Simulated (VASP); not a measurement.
# Co (P6_3/mmc) in VASP: single point with PBE

Aim: the single point of Co with PBE.

Program: VASP 6.6.1. These are calculated values, not measurements. Logs are shortened: lines on timing, memory, paths and dates and some standing lists are left out, and cuts for length are marked.

### 1 The cell of the first run

The structure is hexagonal, space group P6_3/mmc (No. 194). The conventional cell has a = 2.493 Å, b = 2.493 Å, c = 4.037 Å, α = 90.00°, β = 90.00°, γ = 120.00°. Within 3.3 Å of Co (site symmetry -6m2) lie 12 Co at 2.48 to 2.49 Å.

### 2 Single point, PBE, collinear spin, ferromagnetic start

INCAR

```
ALGO     = Normal         # electronic algorithm
EDIFF    = 1E-6           # SCF threshold, eV
ENCUT    = 520            # plane-wave cutoff, eV
GGA      = PE             # functional
ISIF     = 2              # what is computed and relaxed
ISMEAR   = -1             # smearing method
ISPIN    = 2              # spin polarisation
LASPH    = T              # aspherical terms in the spheres
LCHARG   = T              # write CHGCAR
LELF     = T              # ELF
LMAXMIX  = 4              # l up to which the mixer works
LORBIT   = 11             # projections on sites
LREAL    = F              # projectors in reciprocal space
LVHAR    = T            
LWAVE    = F              # write WAVECAR
MAGMOM   = 1.7 1.7 1.7 1.7 # initial moments
NBANDS   = 30             # bands
NELM     = 150            # most SCF steps
PREC     = Accurate       # precision mode
SIGMA    = 0.1            # smearing width, eV
```

KPOINTS

```
Automatic mesh
0
Gamma
  15 9 9
  0.5 0.5 0.5
```

POSCAR

```
Co
1.0
   -1.2465198931      2.1590357875      0.0000000000
    0.0000000000      0.0000000000      4.0369295127
    3.7395596793      2.1590357875      0.0000000000
Co
4
Direct
    0.5000000000      0.2500000000      0.1666666670
    0.0000000000      0.2500000000      0.6666666670
    0.0000000000      0.7500000000      0.3333333330
    0.5000000000      0.7500000000      0.8333333330
```

Potentials or basis: VASP PAW PBE potentials, release 64 (Co).

Started as:

```
$ cat potpaw_PBE.64/Co/POTCAR > POTCAR
$ mpirun -np 1 vasp_std > vasp.out
```

OUTCAR:

```text
EDIFF = 1E-6
   ENCUT = 520
   GGA = PE
   ISIF = 2
   ISMEAR = -1
   ISPIN = 2
   LASPH = T
   LORBIT = 11
   LREAL = F
   NELM = 150
   PREC = Accurate

 ion  position               nearest neighbor table
   1  0.500  0.250  0.167-   3 2.48   3 2.48   3 2.48   3 2.48   4 2.48   4 2.48   2 2.49   2 2.49
                             2 2.49   2 2.49
   2  0.000  0.250  0.667-   4 2.48   4 2.48   4 2.48   4 2.48   3 2.48   3 2.48   1 2.49   1 2.49
                             1 2.49   1 2.49
   3  0.000  0.750  0.333-   1 2.48   1 2.48   1 2.48   1 2.48   2 2.48   2 2.48   4 2.49   4 2.49
                             4 2.49   4 2.49
   4  0.500  0.750  0.833-   2 2.48   2 2.48   2 2.48   2 2.48   1 2.48   1 2.48   3 2.49   3 2.49
                             3 2.49   3 2.49

  LATTYP: Found a simple orthorhombic cell.
 ALAT       =     2.4930397862
 B/A-ratio  =     1.6192800191
 C/A-ratio  =     1.7320508076

  Lattice vectors:

 A1 = (  -1.2465198931,   2.1590357875,   0.0000000000)
 A2 = (   0.0000000000,   0.0000000000,   4.0369295127)
 A3 = (   3.7395596793,   2.1590357875,   0.0000000000)

Analysis of symmetry for initial positions (statically):
=====================================================================
 Subroutine PRICEL returns following result:

  LATTYP: Found a hexagonal cell.
 ALAT       =     2.4930397862
 C/A-ratio  =     1.6192800191
[... 12 lines left out ...]
 Subroutine GETGRP returns: Found  8 space group operations
 (whereof  4 operations were pure point group operations)
 out of a pool of  8 trial point group operations.

The static configuration has the point symmetry C_2h.
 The point group associated with its full space group is D_2h.

Analysis of symmetry for dynamics (positions and initial velocities):
=====================================================================
 Subroutine PRICEL returns following result:

  LATTYP: Found a hexagonal cell.
 ALAT       =     2.4930397862
 C/A-ratio  =     1.6192800191
[... 12 lines left out ...]
 Subroutine GETGRP returns: Found  8 space group operations
 (whereof  4 operations were pure point group operations)
 out of a pool of  8 trial point group operations.

The dynamic configuration has the point symmetry C_2h.
 The point group associated with its full space group is D_2h.

Analysis of structural, dynamic, and magnetic symmetry:
=====================================================================
 Subroutine PRICEL returns following result:

  LATTYP: Found a hexagonal cell.
 ALAT       =     2.4930397862
 C/A-ratio  =     1.6192800191
[... 12 lines left out ...]
 Subroutine GETGRP returns: Found  8 space group operations
 (whereof  4 operations were pure point group operations)
 out of a pool of  8 trial point group operations.

The overall configuration has the point symmetry C_2h.
 The point group associated with its full space group is D_2h.

 Subroutine INISYM returns: Found  8 space group operations
 (whereof  4 operations are pure point group operations),
 and found     2 'primitive' translations

----------------------------------------------------------------------------------------

                                     Primitive cell

  volume of cell :      21.7290

  direct lattice vectors                    reciprocal lattice vectors
     1.246519893  2.159035788  0.000000000     0.000000000  0.463169719  0.000000000
    -2.493039786  0.000000000  0.000000000    -0.401116743  0.231584860  0.000000000
     0.000000000  0.000000000  4.036929513     0.000000000  0.000000000  0.247713020

  length of vectors
     2.493039786  2.493039786  4.036929513     0.463169719  0.463169719  0.247713020

  position of ions in fractional coordinates (direct lattice)
     0.666666667  0.333333333  0.250000000
     0.333333333  0.666666667  0.750000000

  ion indices of the primitive-cell ions
   primitive index   ion index
                 1           1
                 2           4

----------------------------------------------------------------------------------------

 KPOINTS: Automatic mesh

Automatic generation of k-mesh.
 Grid dimensions read from file:
 generate k-points for:   15    9    9

 Generating k-lattice:

  Cartesian coordinates                     Fractional coordinates (reciprocal lattice)
    -0.013370558  0.023158486  0.000000000     0.066666667  0.000000000  0.000000000
     0.000000000  0.000000000  0.027523669     0.000000000  0.111111111  0.000000000
     0.022284264  0.012865826  0.000000000    -0.000000000  0.000000000  0.111111111

  Length of vectors
     0.026741116  0.027523669  0.025731651

  Shift w.r.t. Gamma in fractional coordinates (k-lattice)
     0.500000000  0.500000000  0.500000000

 Subroutine IBZKPT returns following result:
 ===========================================

 Found    200 irreducible k-points:

 Following reciprocal coordinates:
            Coordinates               Weight
  0.033333  0.055556  0.055556      8.000000
  0.100000  0.055556  0.055556      8.000000
  0.166667  0.055556  0.055556      8.000000
  0.233333  0.055556  0.055556      8.000000
  0.300000  0.055556  0.055556      8.000000
  0.366667  0.055556  0.055556      8.000000
[... 16 lines left out ...]
  0.433333  0.277778  0.055556      8.000000
  0.500000  0.277778  0.055556      4.000000
 [... further k-points ...]
   k-points           NKPTS =    200   k-points in BZ     NKDIM =    200   number of bands    NBANDS=     30
   number of dos      NEDOS =    301   number of ions     NIONS =      4
   total plane-waves  NPLWV =  19200
   dimension x,y,z NGX =    20 NGY =   30 NGZ =   32
   dimension x,y,z NGXF=    40 NGYF=   60 NGZF=   64
   ions per type =               4
   NGX,Y,Z   is equivalent  to a cutoff of  13.34, 12.35, 12.32 a.u.
   NGXF,Y,Z  is equivalent  to a cutoff of  26.67, 24.71, 24.64 a.u.
 SYSTEM =  unknown system
   PREC   = accura    normal or accurate (medium, high low for compatibility)
   ISTART =      0    job   : 0-new  1-cont  2-samecut
   ICHARG =      2    charge: 1-file 2-atom 10-const
   ISPIN  =      2    spin polarized calculation?
   LNONCOLLINEAR =      F non collinear calculations
   LSORBIT =      F    spin-orbit coupling
   LASPH  =      T    aspherical Exc in radial PAW
   ENCUT  =  520.0 eV  38.22 Ry    6.18 a.u.   4.64  7.51  8.03*2*pi/ulx,y,z
   NELM   =    150;   NELMIN=  2; NELMDL= -5     # of ELM steps
   EDIFF  = 0.1E-05   stopping-criterion for ELM
   LREAL  =      F    real-space projection
   EDIFFG = 0.1E-04   stopping-criterion for IOM
   NSW    =      0    number of steps for IOM
   IBRION =     -1    ionic relax: 0-MD 1-quasi-New 2-CG
   NFREE  =      0    steps in history (QN), initial steepest desc. (CG)
   ISIF   =      2    stress and relaxation
   ISYM   =      2    0-nonsym 1-usesym 2-fastsym
   POTIM  = 0.5000    time-step for ionic-motion
   TEBEG  =    0.0;   TEEND  =   0.0 temperature during run
   PSTRESS=    0.0 pullay stress
   NELECT =      36.0000    total number of electrons
   NUPDOWN=      -1.0000    fix difference up-down
   EMIN   =  10.00;   EMAX   =-10.00  energy-range for DOS
   EFERMI =   0.00;   METHOD = LEGACY
   ISMEAR =    -1;   SIGMA  =   0.10  broadening in eV -4-tet -1-fermi 0-gaus
   EFERMI_NEDOS =   21; number of points for ismear=-14 and -15
   IALGO  =     38    algorithm
   IMIX   =      4    mixing-type and parameters
     AMIX     =   0.40;   BMIX     =  1.00
     AMIX_MAG =   1.60;   BMIX_MAG =  1.00
  volume/ion in A,a.u.               =      10.86        73.32
  Fermi-wavevector in a.u.,A,eV,Ry     =   1.537513  2.905479 32.163460  2.363948
  Thomas-Fermi vector in A             =   2.644012
   LORBIT       =     11    0 simple, 1 ext, 2 COOP (PROOUT), +10 PAW based schemes
   GGA     = PE    functional components
   LHFCALC =     F    Hartree Fock is set to
   AEXX    =    0.0000 exact exchange contribution
   IVDW    =     0    specifies the selected vdW correction
   LEPSILON=     F    determine dielectric tensor
   LRPA    =     F    only Hartree local field effects (RPA)
 spin polarized calculation
  energy-cutoff  :      520.00
  volume of cell :       43.46
 maximum number of plane-waves:      1186
 NGX is ok and might be reduce to    20

 number of electron      35.9999986 magnetization       6.3824551

 Free energy of the ion-electron system (eV)
  ---------------------------------------------------
  ext. energy  EPLUGINS =         0.00000000
  ---------------------------------------------------
  free energy    TOTEN  =       -28.19993408 eV

  energy without entropy =      -28.07579603  energy(sigma->0) =      -28.13786505

 E-fermi :  10.2387     XC(G=0): -13.3957

 val. band max:       10.2382655634   @ k =   0.1000   0.2778   0.5000
 cond. band min:      10.2412653278   @ k =   0.3667   0.5000   0.5000
 fundamental gap:      0.0029997645
 Fermi energy:        10.2386819187

 spin component 1

 k-point     1 :       0.0333    0.0556    0.0556
  band No.  band energies     occupation
      1       1.4255      1.00000
      2       5.1507      1.00000
      3       5.4345      1.00000
      4       5.5533      1.00000
      5       5.8968      1.00000
      6       7.3835      1.00000
[... 781 lines left out ...]
     29      22.3249      0.00000
     30      22.3249      0.00000

 [... further k-points ...]

 spin component 2

 k-point     1 :       0.0333    0.0556    0.0556
  band No.  band energies     occupation
      1       1.4183      1.00000
      2       6.0693      1.00000
      3       6.2980      1.00000
      4       6.7378      1.00000
      5       7.0764      1.00000
      6       8.2754      1.00000
[... 781 lines left out ...]
     29      22.7603      0.00000
     30      22.7603      0.00000

 [... further k-points ...]
[... 5 lines left out ...]
  --------------------------------------------------------------------------------------
  -------------------------------------------------------------------------------------
  Total       -0.1798113     -0.1986275     -0.2536904      0.0162953      0.0000000      0.0000000
  in kB       -6.6291420     -7.3228426     -9.3528603      0.6007623      0.0000000      0.0000000
  external PRESSURE =      -7.7682817 kB  Pullay stress =       0.0000000 kB

 VOLUME and BASIS-vectors are now :
 -----------------------------------------------------------------------------
  energy-cutoff  :      520.00
  volume of cell :       43.46
      direct lattice vectors                 reciprocal lattice vectors
    -1.246519893  2.159035788  0.000000000    -0.200558372  0.347377290  0.000000000
     0.000000000  0.000000000  4.036929513     0.000000000  0.000000000  0.247713020
     3.739559679  2.159035788  0.000000000     0.200558372  0.115792430  0.000000000

 POSITION                                       TOTAL-FORCE (eV/Angst)
 -----------------------------------------------------------------------------------
      0.00000      1.43936      1.00923        -0.000548     -0.000316      0.000000
      2.49304      1.43936      1.00923        -0.000548     -0.000316     -0.000000
      1.24652      0.71968      3.02770         0.000548      0.000316      0.000000
      2.49304      2.87871      3.02770         0.000548      0.000316      0.000000
 -----------------------------------------------------------------------------------
    total drift:                                0.000000      0.000000      0.000000

  FREE ENERGIE OF THE ION-ELECTRON SYSTEM (eV)
  ---------------------------------------------------
  free  energy   TOTEN  =       -28.1999340773 eV

  energy  without entropy=      -28.0757960301  energy(sigma->0) =      -28.13786505

 total charge

# of ion       s       p       d       tot
------------------------------------------
    1        0.488   0.519   7.263   8.270
    2        0.488   0.519   7.263   8.270
    3        0.488   0.519   7.263   8.270
    4        0.488   0.519   7.263   8.270
--------------------------------------------------
tot          1.951   2.078  29.053  33.082

 magnetization (x)

# of ion       s       p       d       tot
------------------------------------------
    1       -0.015  -0.054   1.685   1.616
    2       -0.015  -0.054   1.685   1.616
    3       -0.015  -0.054   1.685   1.616
    4       -0.015  -0.054   1.685   1.616
--------------------------------------------------
tot         -0.060  -0.216   6.740   6.465
```

Run time: 8.2 min. Hardware: 1 thread of Intel Xeon 8259CL, shared host; peak memory 0.42 GiB.

Results:

* Free energy: -28.1999 eV
* Pressure: -0.8 GPa
* Net moment: 6.38 μB per cell
* Site moments: Co +1.62 μB
* Valence electrons inside the program's atomic spheres: Co 8.27

Stress tensor (GPa, compression positive):
```
-0.66  0.06  0.00
 0.06 -0.73  0.00
 0.00  0.00 -0.94
```
